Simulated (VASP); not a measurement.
Here is a VASP 6.6.1 calculation.

Contents of INCAR:

```
  ALGO = Normal
  EDIFF = 1E-6
  ENCUT = 600
  GGA = PS
  GGA_COMPAT = F
  ISIF = 2
  ISMEAR = 0
  LASPH = T
  LCHARG = T
  LELF = T
  LREAL = F
  LVHAR = T
  LWAVE = F
  NBANDS = 12
  NELM = 120
  PREC = Accurate
  SIGMA = 0.1
```

File KPOINTS:

```
k-points
0
Gamma
  18 18 18
```

Contents of POSCAR:

```
SiN
1.0
    0.0000000000      2.1102180533      2.1102180533
    2.1102180533      0.0000000000      2.1102180533
    2.1102180533      2.1102180533      0.0000000000
Si N
1 1
Direct
    0.0000000000      0.0000000000      0.0000000000
    0.5000000000      0.5000000000      0.5000000000
```

Potentials or basis: VASP PAW PBE potentials, release 64 (Si, N).

Command:

```console
$ cat potpaw_PBE.64/Si/POTCAR potpaw_PBE.64/N/POTCAR > POTCAR
$ mpirun -np 1 vasp_std > vasp.out
```

**Question.** Predict the band gap on the k mesh.

**Answer.** Zero (an odd number of electrons rules out a gap without spin polarisation).

**Question.** Predict the pressure.

**Answer.** 0.1 GPa.

Caveat: the PAW data sets were made with another functional, which shifts forces and pressure a little; an odd number of electrons without spin polarisation forces a metal; a magnetic or distorted state may lie lower.

The PBEsol single point behind this (2 atoms in its input) took 23 s on one MPI rank of Intel Xeon (Emerald Rapids). The host was shared with other jobs, which can slow a run.
